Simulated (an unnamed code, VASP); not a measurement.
## Two plane-wave programs on Zn2Se

File INCAR:

```
PREC     = Accurate       # precision mode
ENCUT    = 520            # plane-wave cutoff, eV
EDIFF    = 1E-6           # SCF threshold, eV
ISMEAR   = 0              # smearing method
SIGMA    = 0.02           # smearing width, eV
LREAL    = False          # projectors in reciprocal space
LASPH    = True           # aspherical terms in the spheres
NELM     = 100            # most SCF steps
ALGO     = Normal         # electronic algorithm
ISIF     = 2              # what is computed and relaxed
LWAVE    = False          # write WAVECAR
LCHARG   = True           # write CHGCAR
GGA      = PE             # functional
LELF     = True           # ELF
LVHAR    = True         
NBANDS   = 22             # bands
```

The input KPOINTS:

```
regular mesh
0
Gamma
  10 10 10
```

The input POSCAR:

```
Zn2Se
1.0
    0.0000000000      3.1446934069      3.1446934069
    3.1446934069      0.0000000000      3.1446934069
    3.1446934069      3.1446934069      0.0000000000
Zn Se
2 1
Direct
    0.7500000000      0.7500000000      0.7500000000
    0.5000000000      0.5000000000      0.5000000000
    0.0000000000      0.0000000000      0.0000000000
```

Input for the unnamed code:

```yaml
crystal:
  lattice:
    - [0.0, 3.1446934069, 3.1446934069]
    - [3.1446934069, 0.0, 3.1446934069]
    - [3.1446934069, 3.1446934069, 0.0]
  atoms:
    - { symbol: Zn, position: [0.75, 0.75, 0.75] }
    - { symbol: Zn, position: [0.5, 0.5, 0.5] }
    - { symbol: Se, position: [0.0, 0.0, 0.0] }
basis:
  ecutwfc: 420
kpoints:
  mp_grid: { grid: [10, 10, 10] }
  band_path: { path: [VBM, CBM], npoints: 2 }
hamiltonian:
  xc: pbe
scf:
  occupations: { method: gaussian, width: 0.02 }
output:
  forces: true
  stress: true
  eigenvalues: true
checkpoint:
  read: start.run
  write: ck
  compress: false
  write_wavefunctions: false
  write_every: 100000
```

Alike in both runs: task single point; functional PBE; k mesh 10 × 10 × 10; occupations gaussian, width 0.02 eV; no spin polarisation.

|  | VASP | unnamed code |
| --- | --- | --- |
| version | VASP 6.6.1 | unnamed code |
| potentials or method | VASP PAW PBE potentials, release 64 (Zn, Se), cutoff 520 eV | scalar-relativistic, plane waves, PAW |
| valence electrons in the cell | 30 | 40 |

VASP gave:

| Property | Result |
| --- | --- |
| gap on the k mesh at the Fermi level (eV) | 0.43 |
| least direct gap on the mesh (eV) | 0.47 |
| pressure (GPa) | 0.2 |

Problem. Estimate the unnamed code's values.

Solution. gap on the k mesh at the Fermi level (eV): 0.43; least direct gap on the mesh (eV): 0.47; pressure (GPa): 0.0.

VASP's potentials hold 30 valence electrons a cell and the unnamed code's 40, so a difference there can come from the potentials and not from the codes.
